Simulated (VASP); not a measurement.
# MgRh (R3m) in VASP: further runs, part 2 of 3

VASP 6.6.1. Earlier steps stand in the parts before.

### Step 3. Electric field gradients, LDA (shortest bond scaled by 0.94)

INCAR reads:

```
  PREC = Accurate
  ENCUT = 520
  EDIFF = 1E-8
  ISMEAR = -1
  SIGMA = 0.05
  LREAL = False
  LASPH = True
  NELM = 80
  ALGO = Normal
  ISIF = 2
  LWAVE = False
  LCHARG = False
  GGA = CA
  LEFG = True
  NBANDS = 16
```

KPOINTS reads:

```
Automatic mesh
0
Gamma
  10 10 10
```

POSCAR reads:

```
MgRh
1.0
    3.0992000000      0.0000000000      0.0000000000
    0.0000000000      3.0992000000      0.0000000000
    0.0000000000      0.0000000000      3.0992000000
Mg Rh
1 1
Direct
   -0.0150000000     -0.0150000000     -0.0150000000
    0.5150000000      0.5150000000      0.5150000000
```

Potentials or basis: VASP PAW LDA potentials, release 64 (Mg, Rh_pv).

On the command line:

```
$ cat potpaw_LDA.64/Mg/POTCAR potpaw_LDA.64/Rh_pv/POTCAR > POTCAR
$ mpirun -np 1 vasp_std > vasp.out
```

OUTCAR:

```text
PREC = Accurate
   ENCUT = 520
   EDIFF = 1E-8
   ISMEAR = -1
   LREAL = False
   LASPH = True
   NELM = 80
   ISIF = 2
   GGA = CA

 ion  position               nearest neighbor table
   1  0.985  0.985  0.985-   2 2.52   2 2.63   2 2.63   2 2.63   2 2.74   2 2.74   2 2.74   2 2.85

   2  0.515  0.515  0.515-   1 2.52   1 2.63   1 2.63   1 2.63   1 2.74   1 2.74   1 2.74   1 2.85

  LATTYP: Found a simple cubic cell.
 ALAT       =     3.0992000000

  Lattice vectors:

 A1 = (   3.0992000000,   0.0000000000,   0.0000000000)
 A2 = (   0.0000000000,   3.0992000000,   0.0000000000)
 A3 = (   0.0000000000,   0.0000000000,   3.0992000000)

Analysis of symmetry for initial positions (statically):
=====================================================================
 Subroutine PRICEL returns:
 Original cell was already a primitive cell.

 Routine SETGRP: Setting up the symmetry group for a
 simple cubic supercell.

 Subroutine GETGRP returns: Found  6 space group operations
 (whereof  6 operations were pure point group operations)
 out of a pool of 48 trial point group operations.

The static configuration has the point symmetry C_3v.

Analysis of symmetry for dynamics (positions and initial velocities):
=====================================================================
 Subroutine PRICEL returns:
 Original cell was already a primitive cell.

 Routine SETGRP: Setting up the symmetry group for a
 simple cubic supercell.

 Subroutine GETGRP returns: Found  6 space group operations
 (whereof  6 operations were pure point group operations)
 out of a pool of 48 trial point group operations.

The dynamic configuration has the point symmetry C_3v.

 Subroutine INISYM returns: Found  6 space group operations
 (whereof  6 operations are pure point group operations),
 and found     1 'primitive' translations

----------------------------------------------------------------------------------------

                                     Primitive cell

  volume of cell :      29.7679

  direct lattice vectors                    reciprocal lattice vectors
     3.099200000  0.000000000  0.000000000     0.322663913  0.000000000  0.000000000
     0.000000000  3.099200000  0.000000000     0.000000000  0.322663913  0.000000000
     0.000000000  0.000000000  3.099200000     0.000000000  0.000000000  0.322663913

  length of vectors
     3.099200000  3.099200000  3.099200000     0.322663913  0.322663913  0.322663913

  position of ions in fractional coordinates (direct lattice)
     0.985000000  0.985000000  0.985000000
     0.515000000  0.515000000  0.515000000

  ion indices of the primitive-cell ions
   primitive index   ion index
                 1           1
                 2           2

----------------------------------------------------------------------------------------

 KPOINTS: Automatic mesh

Automatic generation of k-mesh.
[... 66 lines left out ...]
   EDIFF  = 0.1E-07   stopping-criterion for ELM
   LREAL  =      F    real-space projection
   EDIFFG = 0.1E-06   stopping-criterion for IOM
   NSW    =      0    number of steps for IOM
   IBRION =     -1    ionic relax: 0-MD 1-quasi-New 2-CG
   NFREE  =      0    steps in history (QN), initial steepest desc. (CG)
   ISIF   =      2    stress and relaxation
   ISYM   =      2    0-nonsym 1-usesym 2-fastsym
   POTIM  = 0.5000    time-step for ionic-motion
   TEBEG  =    0.0;   TEEND  =   0.0 temperature during run
   PSTRESS=    0.0 pullay stress
   NELECT =      17.0000    total number of electrons
   NUPDOWN=      -1.0000    fix difference up-down
   EMIN   =  10.00;   EMAX   =-10.00  energy-range for DOS
   EFERMI =   0.00;   METHOD = LEGACY
   ISMEAR =    -1;   SIGMA  =   0.05  broadening in eV -4-tet -1-fermi 0-gaus
   EFERMI_NEDOS =   21; number of points for ismear=-14 and -15
   IALGO  =     38    algorithm
   IMIX   =      4    mixing-type and parameters
     AMIX     =   0.40;   BMIX     =  1.00
     AMIX_MAG =   1.60;   BMIX_MAG =  1.00
  volume/ion in A,a.u.               =      14.88       100.44
  Fermi-wavevector in a.u.,A,eV,Ry     =   1.358235  2.566692 25.100054  1.844802
  Thomas-Fermi vector in A             =   2.485085
   LORBIT       =      0    0 simple, 1 ext, 2 COOP (PROOUT), +10 PAW based schemes
   GGA     = CA    functional components
   LHFCALC =     F    Hartree Fock is set to
   AEXX    =    0.0000 exact exchange contribution
   IVDW    =     0    specifies the selected vdW correction
   LEPSILON=     F    determine dielectric tensor
   LRPA    =     F    only Hartree local field effects (RPA)
 non-spin polarized calculation
  energy-cutoff  :      520.00
  volume of cell :       29.77
 maximum number of plane-waves:       840
   NGX = 11   NGY = 11   NGZ = 11

 number of electron      16.9999999 magnetization

 Free energy of the ion-electron system (eV)
  ---------------------------------------------------
  ext. energy  EPLUGINS =         0.00000000
  ---------------------------------------------------
  free energy    TOTEN  =       -11.40582394 eV

  energy without entropy =      -11.39465691  energy(sigma->0) =      -11.40024043

 E-fermi :   6.5065     XC(G=0): -11.9797

 val. band max:        6.4685861609   @ k =  -0.2000   0.5000   0.1000
 cond. band min:       6.5167435505   @ k =   0.4000   0.4000   0.3000
 fundamental gap:      0.0481573897
 Fermi energy:         6.5064614248

 k-point     1 :       0.0000    0.0000    0.0000
  band No.  band energies     occupation
      1     -38.4651      2.00000
      2     -38.4566      2.00000
      3     -38.4566      2.00000
      4      -0.4867      2.00000
      5       3.5696      2.00000
      6       3.5696      2.00000
[... 433 lines left out ...]
      3     -38.4495      2.00000
      4       2.1690      2.00000
      5       3.8106      2.00000
      6       4.9140      2.00000
[... 8 lines left out ...]
     15      23.1647      0.00000
     16      23.2177      0.00000

 [... further k-points ...]
[... 5 lines left out ...]
  --------------------------------------------------------------------------------------
  -------------------------------------------------------------------------------------
  Total       -1.0187462     -1.0187462     -1.0187462      0.1461003      0.1461003      0.1461003
  in kB      -54.8312023    -54.8312023    -54.8312023      7.8634466      7.8634466      7.8634466
  external PRESSURE =     -54.8312023 kB  Pullay stress =       0.0000000 kB

 VOLUME and BASIS-vectors are now :
 -----------------------------------------------------------------------------
  energy-cutoff  :      520.00
  volume of cell :       29.77
      direct lattice vectors                 reciprocal lattice vectors
     3.099200000  0.000000000  0.000000000     0.322663913  0.000000000  0.000000000
     0.000000000  3.099200000  0.000000000     0.000000000  0.322663913  0.000000000
     0.000000000  0.000000000  3.099200000     0.000000000  0.000000000  0.322663913

 POSITION                                       TOTAL-FORCE (eV/Angst)
 -----------------------------------------------------------------------------------
      3.05271      3.05271      3.05271         0.513597      0.513597      0.513597
      1.59609      1.59609      1.59609        -0.513597     -0.513597     -0.513597
 -----------------------------------------------------------------------------------
    total drift:                                0.000044      0.000044      0.000041

  FREE ENERGIE OF THE ION-ELECTRON SYSTEM (eV)
  ---------------------------------------------------
  free  energy   TOTEN  =       -11.4058239436 eV

  energy  without entropy=      -11.3946569128  energy(sigma->0) =      -11.40024043

 Electric field gradients (V/A^2)
---------------------------------------------------------------------
 ion       V_xx      V_yy      V_zz      V_xy      V_xz      V_yz
---------------------------------------------------------------------
   1      -0.000    -0.000     0.000    -0.290    -0.290    -0.290
   2       0.000     0.000    -0.000     0.899     0.899     0.899
---------------------------------------------------------------------

 Electric field gradients after diagonalization (V/A^2)
 (convention: |V_zz| > |V_xx| > |V_yy|)
----------------------------------------------------------------------
 ion       V_xx      V_yy      V_zz     asymmetry (V_yy - V_xx)/ V_zz
----------------------------------------------------------------------
   1       0.290     0.290    -0.581       0.000
   2      -0.899    -0.899     1.797       0.000
----------------------------------------------------------------------

           NMR quadrupolar parameters

 Cq : quadrupolar parameter    Cq=e*Q*V_zz/h
 eta: asymmetry parameters     (V_yy - V_xx)/ V_zz
 Q  : nuclear electric quadrupole moment in mb (millibarn)
----------------------------------------------------------------------
 ion       Cq(MHz)       eta       Q (mb)
----------------------------------------------------------------------
   1      -0.001       0.000       1.000
   2       0.004       0.000       1.000
----------------------------------------------------------------------
```

OSZICAR:

```text
N       E                     dE             d eps       ncg     rms          rms(c)
DAV:   1     0.123267965483E+03    0.12327E+03   -0.10033E+04  3864   0.102E+03
DAV:   2    -0.973401646759E+01   -0.13300E+03   -0.12601E+03  4120   0.296E+02
DAV:   3    -0.116861532804E+02   -0.19521E+01   -0.19477E+01  4416   0.391E+01
DAV:   4    -0.116972190073E+02   -0.11066E-01   -0.11065E-01  4448   0.303E+00
DAV:   5    -0.116973834036E+02   -0.16440E-03   -0.16440E-03  4632   0.377E-01    0.563E+00
DAV:   6    -0.114992224672E+02    0.19816E+00   -0.96921E-01  3912   0.112E+01    0.180E+00
DAV:   7    -0.114218055445E+02    0.77417E-01   -0.14124E-01  3992   0.442E+00    0.126E+00
DAV:   8    -0.114060808702E+02    0.15725E-01   -0.10516E-02  4496   0.850E-01    0.793E-02
DAV:   9    -0.114058633179E+02    0.21755E-03   -0.28571E-04  4576   0.139E-01    0.451E-02
DAV:  10    -0.114058258379E+02    0.37480E-04   -0.47573E-05  4576   0.576E-02    0.129E-02
DAV:  11    -0.114058239734E+02    0.18644E-05   -0.33759E-06  4336   0.237E-02    0.185E-03
DAV:  12    -0.114058239470E+02    0.26431E-07   -0.10844E-07  4776   0.438E-03    0.648E-04
DAV:  13    -0.114058239436E+02    0.34379E-08   -0.62189E-09  2944   0.149E-03
   1 F= -.11405824E+02 E0= -.11400240E+02  d E =-.111670E-01
```

Run time: 61 s. Hardware: 1 thread of AMD EPYC 7R43 (Zen 3), shared host; peak memory 0.13 GiB.

What came out:

| Item | Value |
| --- | --- |
| Free energy | -11.4058 eV |
| Pressure | -5.5 GPa |
| Largest force | 0.890 eV/Å |

Forces in eV/Å, atoms in the order of the input:
```
Mg   0.514  0.514  0.514
Rh  -0.514 -0.514 -0.514
```

Stress tensor (GPa, compression positive):
```
-5.48  0.79  0.79
 0.79 -5.48  0.79
 0.79  0.79 -5.48
```

Levels at points of the mesh, in eV from the Fermi level:
```tsv
k point	band 6	band 7	band 8	band 9	band 10	band 11	band 12	band 13
(0.00, 0.00, 0.00)	-2.94	-0.22	-0.19	-0.19	8.22	8.22	8.32	11.58
(0.50, 0.00, 0.00)	-2.45	-1.25	-1.25	-0.06	1.67	9.34	11.72	11.73
(0.50, 0.50, 0.00)	-1.10	-1.08	0.64	0.71	0.74	4.51	7.29	14.41
(0.50, 0.50, 0.50)	-3.10	0.71	0.71	4.56	4.56	4.58	7.16	9.18
```

Electric field gradients, principal values (V/Å²):
```csv
atom,least,middle,greatest (by size)
1 Mg,0.290,0.290,-0.581
2 Rh,-0.899,-0.899,1.797
```

Caveat: the cell differs from its parent crystal (shortest bond scaled by 0.94); without QUAD_EFG the Cq values of the log hold for a quadrupole moment of 1 mb, not for the nuclei.

### Step 4. Electric field gradients, LDA (shortest bond scaled by 0.82)

INCAR reads:

```
PREC = Accurate
ENCUT = 520
EDIFF = 1E-8
ISMEAR = -1
SIGMA = 0.05
LREAL = F
LASPH = T
NELM = 60
ALGO = Normal
ISIF = 2
LWAVE = F
LCHARG = F
GGA = CA
LEFG = T
NBANDS = 16
```

KPOINTS reads:

```
regular mesh
0
Gamma
  10 10 10
```

POSCAR reads:

```
MgRh
1.0
    3.0992000000      0.0000000000      0.0000000000
    0.0000000000      3.0992000000      0.0000000000
    0.0000000000      0.0000000000      3.0992000000
Mg Rh
1 1
Direct
   -0.0450000000     -0.0450000000     -0.0450000000
    0.5450000000      0.5450000000      0.5450000000
```

Potentials or basis: VASP PAW LDA potentials, release 64 (Mg, Rh_pv).

On the command line:

```
$ cat potpaw_LDA.64/Mg/POTCAR potpaw_LDA.64/Rh_pv/POTCAR > POTCAR
$ mpirun -np 1 vasp_std > vasp.out
```

OUTCAR:

```text
PREC = Accurate
   ENCUT = 520
   EDIFF = 1E-8
   ISMEAR = -1
   LREAL = F
   LASPH = T
   NELM = 60
   ISIF = 2
   GGA = CA

 ion  position               nearest neighbor table
   1  0.955  0.955  0.955-   2 2.20   2 2.56   2 2.56   2 2.56   2 2.88   2 2.88   2 2.88   2 3.17

   2  0.545  0.545  0.545-   1 2.20   1 2.56   1 2.56   1 2.56   1 2.88   1 2.88   1 2.88   1 3.17

  LATTYP: Found a simple cubic cell.
 ALAT       =     3.0992000000

  Lattice vectors:

 A1 = (   3.0992000000,   0.0000000000,   0.0000000000)
 A2 = (   0.0000000000,   3.0992000000,   0.0000000000)
 A3 = (   0.0000000000,   0.0000000000,   3.0992000000)

[... 666 lines left out ...]
  free  energy   TOTEN  =       -10.7136586249 eV

  energy  without entropy=      -10.7032543388  energy(sigma->0) =      -10.70845648

 Electric field gradients (V/A^2)
---------------------------------------------------------------------
 ion       V_xx      V_yy      V_zz      V_xy      V_xz      V_yz
---------------------------------------------------------------------
   1      -0.000    -0.000     0.000    -2.301    -2.301    -2.301
   2       0.000     0.000     0.000     8.392     8.392     8.392
---------------------------------------------------------------------

 Electric field gradients after diagonalization (V/A^2)
 (convention: |V_zz| > |V_xx| > |V_yy|)
----------------------------------------------------------------------
 ion       V_xx      V_yy      V_zz     asymmetry (V_yy - V_xx)/ V_zz
----------------------------------------------------------------------
   1       2.301     2.301    -4.602       0.000
   2      -8.392    -8.392    16.784       0.000
----------------------------------------------------------------------

           NMR quadrupolar parameters

 Cq : quadrupolar parameter    Cq=e*Q*V_zz/h
 eta: asymmetry parameters     (V_yy - V_xx)/ V_zz
 Q  : nuclear electric quadrupole moment in mb (millibarn)
----------------------------------------------------------------------
 ion       Cq(MHz)       eta       Q (mb)
----------------------------------------------------------------------
   1      -0.011       0.000       1.000
   2       0.041       0.000       1.000
----------------------------------------------------------------------
```

stdout:

```text
POSCAR found type information on POSCAR MgRh
 POSCAR found :  2 types and       2 ions
 scaLAPACK will be used
 LDA part: xc-table for (Slater(with rela. corr.)+CA(PZ))
 , standard interpolation
 POSCAR, INCAR and KPOINTS ok, starting setup
 FFT: planning ... GRIDC
 FFT: planning ... GRID_SOFT
 FFT: planning ... GRID
 WAVECAR not read
 entering main loop
ion   1

ion   2
```

Wall time 57 s (1 thread of AMD EPYC 7R43 (Zen 3), shared host); peak memory 0.14 GiB.

Results:

* Free energy: -10.7137 eV
* Pressure: 4.3 GPa
* Largest force: 3.827 eV/Å

Forces in eV/Å, atoms in the order of the input:
```
Mg   2.209  2.209  2.209
Rh  -2.209 -2.209 -2.209
```

Levels at points of the mesh, in eV from the Fermi level:
```
           k point  band 5  band 6  band 7  band 8  band 9  band 10  band 11  band 12  band 13  band 14
(0.00, 0.00, 0.00)   -3.01   -3.01   -0.39   -0.16   -0.16     8.04     8.04     8.96    12.14    12.14
(0.50, 0.00, 0.00)   -2.58   -2.47   -1.28   -1.27   -0.13     1.68     9.74    12.09    12.21    13.34
(0.50, 0.50, 0.00)   -2.64   -1.17   -1.08    0.60    0.83     1.03     4.57     7.03    14.57    14.84
(0.50, 0.50, 0.50)   -3.07   -3.00    0.68    0.68    4.57     4.57     4.70     6.55     9.27     9.27
```

Electric field gradients, principal values (V/Å²):
```csv
atom,least,middle,greatest (by size)
1 Mg,2.301,2.301,-4.602
2 Rh,-8.392,-8.392,16.784
```

Caveat: the cell differs from its parent crystal (shortest bond scaled by 0.82); without QUAD_EFG the Cq values of the log hold for a quadrupole moment of 1 mb, not for the nuclei; forces of over 1 eV/Å act on the atoms, so gaps and moduli don't describe the material at rest.

(Continued in part 3 of 3.)
